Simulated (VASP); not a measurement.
A run of VASP 6.6.1 is set up as follows.

POSCAR

```
CsPbCl3
1.0
    5.6770718315      0.0000000000      0.0000000000
    0.0000000000      5.6770718315      0.0000000000
    0.0000000000      0.0000000000      5.6770718315
Cs Pb Cl
1 1 3
Direct
    0.0000000000      0.0000000000      0.0000000000
    0.5000000000      0.5000000000      0.5000000000
    0.5000000000      0.5000000000      0.0000000000
    0.5000000000      0.0000000000      0.5000000000
    0.0000000000      0.5000000000      0.5000000000
```

The input INCAR.step1:

```
PREC = Accurate ; ENCUT = 520
ISMEAR = 0 ; SIGMA = 0.01
LREAL = False ; LASPH = True
NELM = 100 ; NBANDS = 30
GGA = PE ; ALGO = Normal
EDIFF = 1E-4 ; LWAVE = True
LCHARG = False
```

The input INCAR.step2:

```
PREC = Accurate ; ENCUT = 520
EDIFF = 1E-7 ; ISMEAR = 0
SIGMA = 0.01 ; LREAL = False
LASPH = True ; NELM = 100
ALGO = Normal ; ISIF = 2
LWAVE = False ; LCHARG = True
METAGGA = R2SCAN ; LMIXTAU = True
LELF = True ; LVHAR = True
NBANDS = 30 ; ISTART = 1
```

The input KPOINTS:

```
Automatic mesh
0
Gamma
  4 4 4
```

Potentials or basis: VASP PAW PBE potentials, release 64 (Cs_sv, Pb_d, Cl).

The run is started by

```sh
$ cat potpaw_PBE.64/Cs_sv/POTCAR potpaw_PBE.64/Pb_d/POTCAR potpaw_PBE.64/Cl/POTCAR > POTCAR
$ cp INCAR.step1 INCAR
$ mpirun -np 1 vasp_std > vasp.out
$ cp INCAR.step2 INCAR
$ mpirun -np 1 vasp_std > vasp.out
```

Predict the pressure.

0.0 GPa.

Predict the band gap on the k mesh.

2.48 eV.

Caveat: the PAW data sets were made with another functional, which shifts forces and pressure a little; spin-orbit coupling is left out, which moves the levels of the heavy elements. A k mesh can miss the band edges.

The r2SCAN single point behind this (5 atoms in its input) took 3.3 min of wall time on one MPI rank of Intel Xeon Platinum 8259CL (Skylake/Cascade Lake). The host was shared, so the time is rough.
